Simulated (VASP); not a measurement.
# NaBeCd (P6_3/mmc) in VASP: single point with r2SCAN

Aim: the single point of NaBeCd with r2SCAN.

Program: VASP 6.6.1. These are calculated values, not measurements. Logs are shortened: lines on timing, memory, paths and dates and some standing lists are left out, and cuts for length are marked.

**1. The cell of the first run**

The structure is hexagonal, space group P6_3/mmc (No. 194). The conventional cell has a = 4.069 Å, b = 4.069 Å, c = 9.151 Å, α = 90.00°, β = 90.00°, γ = 120.00°. Cd (site symmetry -6m2) has 3 Be at 2.35 Å within 3.1 Å. Within 3.1 Å of Be (site symmetry -6m2) lie 3 Cd at 2.35 Å. Na (site symmetry -3m) has 6 Cd at 3.28 Å and 6 Be at 3.28 Å and 6 Na at 4.07 Å within 4.3 Å.

**2. Single point, r2SCAN**

File POSCAR:

```
NaBeCd
1.0
    4.0690014422     -0.0000002887      0.0000000000
   -2.0345004711      3.5238587613      0.0000000000
    0.0000000000      0.0000000000      9.1513240000
Cd Be Na
2 2 2
Direct
    0.3333333333      0.6666666667      0.2500000000
    0.6666666667      0.3333333333      0.7500000000
    0.3333333333      0.6666666667      0.7500000000
    0.6666666667      0.3333333333      0.2500000000
    0.0000000000      0.0000000000      0.0000000000
    0.0000000000      0.0000000000      0.5000000000
```

File INCAR.step1:

```
SYSTEM = NaBeCd
PREC = Accurate ; ENCUT = 660
ISMEAR = -1 ; SIGMA = 0.0405
LREAL = .False. ; LASPH = .True.
NELM = 120 ; NBANDS = 30
GGA = PE ; ALGO = Normal
EDIFF = 1E-5 ; LWAVE = .True.
LCHARG = .False. ; GGA_COMPAT = .False.
```

File INCAR.step2:

```
SYSTEM = NaBeCd
PREC = Accurate ; ENCUT = 660
EDIFF = 1E-6 ; ISMEAR = -1
SIGMA = 0.0405 ; LREAL = .False.
LASPH = .True. ; NELM = 120
ALGO = Normal ; ISIF = 2
LWAVE = .False. ; LCHARG = .False.
METAGGA = R2SCAN ; LMIXTAU = .True.
NBANDS = 30 ; ISTART = 1
GGA_COMPAT = .False.
```

File KPOINTS:

```
Automatic mesh
0
Gamma
  10 10 4
  0 0 0
```

Potentials or basis: VASP PAW PBE potentials, release 64 (Cd, Be, Na_pv).

The run is started by

```sh
$ cat potpaw_PBE.64/Cd/POTCAR potpaw_PBE.64/Be/POTCAR potpaw_PBE.64/Na_pv/POTCAR > POTCAR
$ cp INCAR.step1 INCAR
$ mpirun -np 1 vasp_std > vasp.out
$ cp INCAR.step2 INCAR
$ mpirun -np 1 vasp_std > vasp.out
```

OUTCAR:

```text
SYSTEM = NaBeCd
   PREC = Accurate
   ENCUT = 660
   EDIFF = 1E-6
   ISMEAR = -1
   LREAL = .False.
   LASPH = .True.
   NELM = 120
   ISIF = 2
   METAGGA = R2SCAN
   ISTART = 1

 ion  position               nearest neighbor table
   1  0.333  0.667  0.250-   4 2.35   4 2.35   4 2.35   6 3.28   5 3.28   6 3.28   5 3.28   6 3.28
                             5 3.28
   2  0.667  0.333  0.750-   3 2.35   3 2.35   3 2.35   6 3.28   5 3.28   5 3.28   6 3.28   5 3.28
                             6 3.28
   3  0.333  0.667  0.750-   2 2.35   2 2.35   2 2.35
   4  0.667  0.333  0.250-   1 2.35   1 2.35   1 2.35
   5  0.000  0.000  0.000-   1 3.28   2 3.28   1 3.28   2 3.28   2 3.28   1 3.28
   6  0.000  0.000  0.500-   1 3.28   2 3.28   1 3.28   2 3.28   2 3.28   1 3.28

  LATTYP: Found a hexagonal cell.
 ALAT       =     4.0690014422
 C/A-ratio  =     2.2490343466

  Lattice vectors:

 A1 = (   4.0690014422,  -0.0000002887,   0.0000000000)
 A2 = (  -2.0345004711,   3.5238587613,   0.0000000000)
 A3 = (   0.0000000000,   0.0000000000,   9.1513240000)

Analysis of symmetry for initial positions (statically):
=====================================================================
 Subroutine PRICEL returns:
 Original cell was already a primitive cell.

 Routine SETGRP: Setting up the symmetry group for a
 hexagonal supercell.

 Subroutine GETGRP returns: Found 24 space group operations
 (whereof 12 operations were pure point group operations)
 out of a pool of 24 trial point group operations.

The static configuration has the point symmetry D_3d.
 The point group associated with its full space group is D_6h.

Analysis of symmetry for dynamics (positions and initial velocities):
=====================================================================
 Subroutine PRICEL returns:
 Original cell was already a primitive cell.

 Routine SETGRP: Setting up the symmetry group for a
 hexagonal supercell.

 Subroutine GETGRP returns: Found 24 space group operations
 (whereof 12 operations were pure point group operations)
 out of a pool of 24 trial point group operations.

The dynamic configuration has the point symmetry D_3d.
 The point group associated with its full space group is D_6h.

 Subroutine INISYM returns: Found 24 space group operations
 (whereof 12 operations are pure point group operations),
 and found     1 'primitive' translations

----------------------------------------------------------------------------------------

                                     Primitive cell

  volume of cell :     131.2170

  direct lattice vectors                    reciprocal lattice vectors
     4.069001442 -0.000000289  0.000000000     0.245760552  0.141889898  0.000000000
    -2.034500471  3.523858761  0.000000000     0.000000020  0.283779830  0.000000000
     0.000000000  0.000000000  9.151324000     0.000000000  0.000000000  0.109273806

  length of vectors
     4.069001442  4.069001442  9.151324000     0.283779830  0.283779830  0.109273806

  position of ions in fractional coordinates (direct lattice)
     0.333333333  0.666666667  0.250000000
     0.666666667  0.333333333  0.750000000
     0.333333333  0.666666667  0.750000000
     0.666666667  0.333333333  0.250000000
     0.000000000  0.000000000  0.000000000
     0.000000000  0.000000000  0.500000000

  ion indices of the primitive-cell ions
   primitive index   ion index
                 1           1
                 2           2
                 3           3
                 4           4
                 5           5
                 6           6

----------------------------------------------------------------------------------------

 KPOINTS: Automatic mesh

Automatic generation of k-mesh.
 Grid dimensions read from file:
 generate k-points for:   10   10    4

 Generating k-lattice:

  Cartesian coordinates                     Fractional coordinates (reciprocal lattice)
     0.024576055  0.014188990  0.000000000     0.100000000 -0.000000000  0.000000000
     0.000000002  0.028377983  0.000000000     0.000000000  0.100000000  0.000000000
     0.000000000  0.000000000  0.027318451     0.000000000  0.000000000  0.250000000

  Length of vectors
     0.028377983  0.028377983  0.027318451

  Shift w.r.t. Gamma in fractional coordinates (k-lattice)
     0.000000000  0.000000000  0.000000000

 Subroutine IBZKPT returns following result:
 ===========================================

 Found     42 irreducible k-points:

 Following reciprocal coordinates:
            Coordinates               Weight
  0.000000  0.000000  0.000000      1.000000
  0.100000  0.000000  0.000000      6.000000
  0.200000  0.000000  0.000000      6.000000
  0.300000  0.000000  0.000000      6.000000
  0.400000  0.000000  0.000000      6.000000
  0.500000  0.000000  0.000000      3.000000
[... 16 lines left out ...]
  0.300000  0.100000  0.250000     24.000000
  0.400000  0.100000  0.250000     24.000000
 [... further k-points ...]
   k-points           NKPTS =     42   k-points in BZ     NKDIM =     42   number of bands    NBANDS=     30
   number of dos      NEDOS =    301   number of ions     NIONS =      6
   total plane-waves  NPLWV = 103680
   dimension x,y,z NGX =    36 NGY =   36 NGZ =   80
   dimension x,y,z NGXF=    72 NGYF=   72 NGZF=  160
   ions per type =               2   2   2
   NGX,Y,Z   is equivalent  to a cutoff of  14.71, 14.71, 14.53 a.u.
   NGXF,Y,Z  is equivalent  to a cutoff of  29.42, 29.42, 29.07 a.u.
 SYSTEM =  NaBeCd
   PREC   = accura    normal or accurate (medium, high low for compatibility)
   ISTART =      1    job   : 0-new  1-cont  2-samecut
   ICHARG =      0    charge: 1-file 2-atom 10-const
   ISPIN  =      1    spin polarized calculation?
   LNONCOLLINEAR =      F non collinear calculations
   LSORBIT =      F    spin-orbit coupling
   LASPH  =      T    aspherical Exc in radial PAW
   ENCUT  =  660.0 eV  48.51 Ry    6.96 a.u.   8.52  8.52 19.17*2*pi/ulx,y,z
   NELM   =    120;   NELMIN=  2; NELMDL=  0     # of ELM steps
   EDIFF  = 0.1E-05   stopping-criterion for ELM
   LREAL  =      F    real-space projection
   EDIFFG = 0.1E-04   stopping-criterion for IOM
   NSW    =      0    number of steps for IOM
   IBRION =     -1    ionic relax: 0-MD 1-quasi-New 2-CG
   NFREE  =      0    steps in history (QN), initial steepest desc. (CG)
   ISIF   =      2    stress and relaxation
   ISYM   =      2    0-nonsym 1-usesym 2-fastsym
   POTIM  = 0.5000    time-step for ionic-motion
   TEBEG  =    0.0;   TEEND  =   0.0 temperature during run
   PSTRESS=    0.0 pullay stress
   NELECT =      42.0000    total number of electrons
   NUPDOWN=      -1.0000    fix difference up-down
   EMIN   =  10.00;   EMAX   =-10.00  energy-range for DOS
   EFERMI =   0.00;   METHOD = LEGACY
   ISMEAR =    -1;   SIGMA  =   0.04  broadening in eV -4-tet -1-fermi 0-gaus
   EFERMI_NEDOS =   21; number of points for ismear=-14 and -15
   IALGO  =     38    algorithm
   IMIX   =      4    mixing-type and parameters
     AMIX     =   0.40;   BMIX     =  1.00
     AMIX_MAG =   1.60;   BMIX_MAG =  1.00
  volume/ion in A,a.u.               =      21.87       147.58
  Fermi-wavevector in a.u.,A,eV,Ry     =   1.119853  2.116216 17.062681  1.254072
  Thomas-Fermi vector in A             =   2.256496
   LORBIT       =      0    0 simple, 1 ext, 2 COOP (PROOUT), +10 PAW based schemes
   METAGGA = R2SCAN    functional components
   LHFCALC =     F    Hartree Fock is set to
   AEXX    =    0.0000 exact exchange contribution
   IVDW    =     0    specifies the selected vdW correction
   LEPSILON=     F    determine dielectric tensor
   LRPA    =     F    only Hartree local field effects (RPA)
 non-spin polarized calculation
  energy-cutoff  :      660.00
  volume of cell :      131.22
 maximum number of plane-waves:      5097
 NGX is ok and might be reduce to    36

 number of electron      41.9999988 magnetization

 Free energy of the ion-electron system (eV)
  ---------------------------------------------------
  ext. energy  EPLUGINS =         0.00000000
  ---------------------------------------------------
  free energy    TOTEN  =       -53.17468299 eV

  energy without entropy =      -53.15913956  energy(sigma->0) =      -53.16691128

 E-fermi :   1.4700     XC(G=0):  -9.2610

 val. band max:        1.4685676637   @ k =   0.2000   0.1000   0.5000
 cond. band min:       1.5105941622   @ k =   0.5000   0.0000   0.2500
 fundamental gap:      0.0420264985
 Fermi energy:         1.4700201636

 k-point     1 :       0.0000    0.0000    0.0000
  band No.  band energies     occupation
      1     -23.6545      2.00000
      2     -23.6545      2.00000
      3     -23.6542      2.00000
      4     -23.6542      2.00000
      5     -23.6501      2.00000
      6     -23.6470      2.00000
[... 22 lines left out ...]
     29       8.6447      0.00000
     30       8.6447      0.00000

 k-point     2 :       0.1000    0.0000    0.0000
  band No.  band energies     occupation
      1     -23.6555      2.00000
      2     -23.6553      2.00000
      3     -23.6547      2.00000
      4     -23.6545      2.00000
      5     -23.6499      2.00000
      6     -23.6469      2.00000
[... 22 lines left out ...]
     29       8.8790      0.00000
     30       9.0233      0.00000

 k-point     3 :       0.2000    0.0000    0.0000
  band No.  band energies     occupation
      1     -23.6585      2.00000
      2     -23.6582      2.00000
      3     -23.6554      2.00000
      4     -23.6552      2.00000
      5     -23.6493      2.00000
      6     -23.6465      2.00000
[... 22 lines left out ...]
     29       8.8171      0.00000
     30       9.8652      0.00000

 k-point     4 :       0.3000    0.0000    0.0000
  band No.  band energies     occupation
      1     -23.6621      2.00000
      2     -23.6617      2.00000
      3     -23.6562      2.00000
      4     -23.6561      2.00000
      5     -23.6486      2.00000
      6     -23.6460      2.00000
[... 22 lines left out ...]
     29       7.7490      0.00000
     30       9.6233      0.00000

 k-point     5 :       0.4000    0.0000    0.0000
  band No.  band energies     occupation
      1     -23.6651      2.00000
      2     -23.6646      2.00000
      3     -23.6569      2.00000
      4     -23.6568      2.00000
      5     -23.6480      2.00000
      6     -23.6456      2.00000
[... 22 lines left out ...]
     29       7.3870      0.00000
     30       8.8167      0.00000
[... 526 lines left out ...]
     29       8.5157      0.00000
     30       8.9438      0.00000

 k-point    22 :       0.2000    0.1000    0.2500
  band No.  band energies     occupation
      1     -23.6605      2.00000
      2     -23.6603      2.00000
      3     -23.6562      2.00000
      4     -23.6561      2.00000
      5     -23.6485      2.00000
      6     -23.6465      2.00000
[... 22 lines left out ...]
     29       8.2573      0.00000
     30       8.9010      0.00000

 k-point    23 :       0.3000    0.1000    0.2500
  band No.  band energies     occupation
      1     -23.6636      2.00000
      2     -23.6633      2.00000
      3     -23.6572      2.00000
      4     -23.6571      2.00000
      5     -23.6478      2.00000
      6     -23.6461      2.00000
[... 22 lines left out ...]
     29       7.8338      0.00000
     30       8.3834      0.00000

 k-point    24 :       0.4000    0.1000    0.2500
  band No.  band energies     occupation
      1     -23.6655      2.00000
      2     -23.6651      2.00000
      3     -23.6578      2.00000
      4     -23.6577      2.00000
      5     -23.6475      2.00000
      6     -23.6458      2.00000
[... 22 lines left out ...]
     29       7.8507      0.00000
     30       8.3077      0.00000

 [... further k-points ...]

------------------------ aborting loop because EDIFF is reached ----------------------------------------

  FORCE on cell =-STRESS in cart. coord.  units (eV):
  Direction    XX          YY          ZZ          XY          YZ          ZX
  --------------------------------------------------------------------------------------
  -------------------------------------------------------------------------------------
  Total        2.9915501      2.9915501     -0.5890502     -0.0000000     -0.0000000      0.0000000
  in kB       36.5272191     36.5272191     -7.1923801     -0.0000000     -0.0000000      0.0000000
  external PRESSURE =      21.9540194 kB  Pullay stress =       0.0000000 kB

 VOLUME and BASIS-vectors are now :
 -----------------------------------------------------------------------------
  energy-cutoff  :      660.00
  volume of cell :      131.22
      direct lattice vectors                 reciprocal lattice vectors
     4.069001442 -0.000000289  0.000000000     0.245760552  0.141889898  0.000000000
    -2.034500471  3.523858761  0.000000000     0.000000020  0.283779830  0.000000000
     0.000000000  0.000000000  9.151324000     0.000000000  0.000000000  0.109273806

 POSITION                                       TOTAL-FORCE (eV/Angst)
 -----------------------------------------------------------------------------------
      0.00000      2.34924      2.28783         0.000000      0.000000      0.000000
      2.03450      1.17462      6.86349        -0.000000     -0.000000      0.000000
      0.00000      2.34924      6.86349         0.000000     -0.000000      0.000000
      2.03450      1.17462      2.28783         0.000000      0.000000      0.000000
      0.00000      0.00000      0.00000        -0.000000     -0.000000      0.000000
      0.00000      0.00000      4.57566        -0.000000     -0.000000      0.000000
 -----------------------------------------------------------------------------------
    total drift:                                0.000000     -0.000000      0.000000

  FREE ENERGIE OF THE ION-ELECTRON SYSTEM (eV)
  ---------------------------------------------------
  free  energy   TOTEN  =       -53.1746829924 eV

  energy  without entropy=      -53.1591395610  energy(sigma->0) =      -53.16691128
```

It took 13 min on 1 thread of Intel Xeon 8259CL, shared host; peak memory 0.48 GiB.

Results:

```yaml
Free_energy: -53.1747 eV
Pressure: 2.2 GPa
Band_gap_on_the_k_mesh: zero (bands 21 and 22 overlap by 4.92 eV)
```

Levels at points of the mesh, in eV from the Fermi level:
| k point | band 17 | band 18 | band 19 | band 20 | band 21 | band 22 | band 23 | band 24 | band 25 | band 26 |
| --- | --- | --- | --- | --- | --- | --- | --- | --- | --- | --- |
| (0.00, 0.00, 0.00) | -7.08 | -6.28 | -2.94 | 0.05 | 3.15 | 3.15 | 3.48 | 3.50 | 3.50 | 6.83 |
| (0.50, 0.00, 0.00) | -4.39 | -3.99 | -3.45 | -3.06 | -0.28 | 0.72 | 0.99 | 1.37 | 2.45 | 4.56 |
| (0.00, 0.00, 0.50) | -6.74 | -6.74 | -1.68 | -1.68 | 3.32 | 3.32 | 3.32 | 3.32 | 5.85 | 5.85 |
| (0.50, 0.00, 0.50) | -4.17 | -4.17 | -3.36 | -3.36 | 0.84 | 0.84 | 0.85 | 0.85 | 2.51 | 2.51 |

Caveat: the PAW data sets were made with another functional, which shifts forces and pressure a little.

The gap in the log of VASP goes by the Fermi energy; the results here count the filled bands.